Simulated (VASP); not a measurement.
Here is a VASP 6.6.1 calculation.

INCAR

```
SYSTEM = Cs3YF6
PREC = Accurate ; ENCUT = 600
EDIFF = 1E-6 ; ISMEAR = 0
SIGMA = 0.02 ; LREAL = .FALSE.
LASPH = .TRUE. ; NELM = 100
ALGO = Fast ; ISIF = 3
LWAVE = .FALSE. ; LCHARG = .FALSE.
GGA = PE ; IBRION = 2
NSW = 70 ; EDIFFG = -0.02
```

Contents of KPOINTS:

```
regular mesh
0
G
  4 4 4
  0 0 0
```

File POSCAR:

```
Cs3YF6
1.0
    0.0000000000      4.9555950000      4.9555950000
    4.9555950000      0.0000000000      4.9555950000
    4.9555950000      4.9555950000      0.0000000000
Cs Y F
3 1 6
Direct
    0.7500000000      0.7500000000      0.7500000000
    0.2500000000      0.2500000000      0.2500000000
    0.5000000000      0.5000000000      0.5000000000
    0.0000000000      0.0000000000      0.0000000000
    0.7817640000      0.2182360000      0.2182360000
    0.2182360000      0.2182360000      0.7817640000
    0.2182360000      0.7817640000      0.7817640000
    0.2182360000      0.7817640000      0.2182360000
    0.7817640000      0.2182360000      0.7817640000
    0.7817640000      0.7817640000      0.2182360000
```

Potentials or basis: VASP PAW PBE potentials, release 64 (Cs_sv, Y_sv, F).

Launch:

```bash
$ cat potpaw_PBE.64/Cs_sv/POTCAR potpaw_PBE.64/Y_sv/POTCAR potpaw_PBE.64/F/POTCAR > POTCAR
$ mpirun -np 1 vasp_std > vasp.out
```

What does it give for the relaxed volume?

25.42 Å³/atom.

What does it give for the space group after relaxing (to 0.1 Å)?

Fm-3m (No. 225).

Estimate the relaxed cell.

a = 7.110 Å, b = 7.110 Å, c = 7.110 Å, α = 60.00°, β = 60.00°, γ = 60.00°.

Forces in eV/Å, atoms in the order of the input:
```
Cs   0.000  0.000  0.000
Cs   0.000  0.000  0.000
Cs   0.000  0.000  0.000
Y    0.000  0.000  0.000
F   -0.003  0.000  0.000
F    0.000  0.000 -0.003
F    0.003  0.000  0.000
F    0.000 -0.003  0.000
F    0.000  0.003  0.000
F    0.000  0.000  0.003
```

The PBE cell relaxation behind this (10 atoms in its input) took 6.3 min (wall time) on one MPI rank of Intel Xeon 6975P-C (Granite Rapids). The host was shared with other jobs.
